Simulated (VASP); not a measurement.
Set up this calculation in VASP 6.6.1, as the native input.

| Quantity | Value |
| --- | --- |
| Task | single point |
| Functional | PBEsol |
| Potentials or basis | VASP PAW PBE potentials, release 64 (Ga_d, Sb) |
| Cutoff | 500 eV |
| k mesh | 12 × 12 × 12 |
| Occupations | gaussian, width 0.1 eV |
| Spin | no spin polarisation |
| Dipole correction | no |
| Further INCAR settings | ALGO = Normal; EDIFF = 1e-06; NBANDS = 16 |

The structure of GaSb (sol) lies in POSCAR:

```
GaSb
1.0
    0.0481703137      3.0926986920      3.0926986920
    3.0926986920      0.0481703137      3.0926986920
    3.0926986920      3.0926986920      0.0481703137
Ga Sb
1 1
Direct
    0.0010778669      0.0010778669      0.0010778669
    0.2489221331      0.2489221331      0.2489221331
```

This cell differs from its parent crystal: strained cell.

One way to write it, as run:

INCAR

```
SYSTEM = GaSb
PREC = Accurate
ENCUT = 500
EDIFF = 1E-6
ISMEAR = 0
SIGMA = 0.1
LREAL = .False.
LASPH = .True.
NELM = 120
ALGO = Normal
ISIF = 2
LWAVE = .False.
LCHARG = .True.
GGA = PS
LELF = .True.
LVHAR = .True.
NBANDS = 16
GGA_COMPAT = .False.
```

KPOINTS

```
regular mesh
0
Gamma
  12 12 12
  0 0 0
```

Potentials or basis: VASP PAW PBE potentials, release 64 (Ga_d, Sb).

Run with:

```bash
$ cat potpaw_PBE.64/Ga_d/POTCAR potpaw_PBE.64/Sb/POTCAR > POTCAR
$ mpirun -np 1 vasp_std > vasp.out
```

Results of the run:

```yaml
Pressure: -0.5 GPa
Band_gap_on_the_k_mesh: zero (filled and empty bands touch)
```

Caveat: the cell differs from its parent crystal (strained cell); the PAW data sets were made with another functional, which shifts forces and pressure a little; spin-orbit coupling is left out, which moves the levels of the heavy elements.

Wall time 89 s on 1 thread of Intel Xeon 6975P-C, with other jobs on the host, peak memory 0.31 GiB.
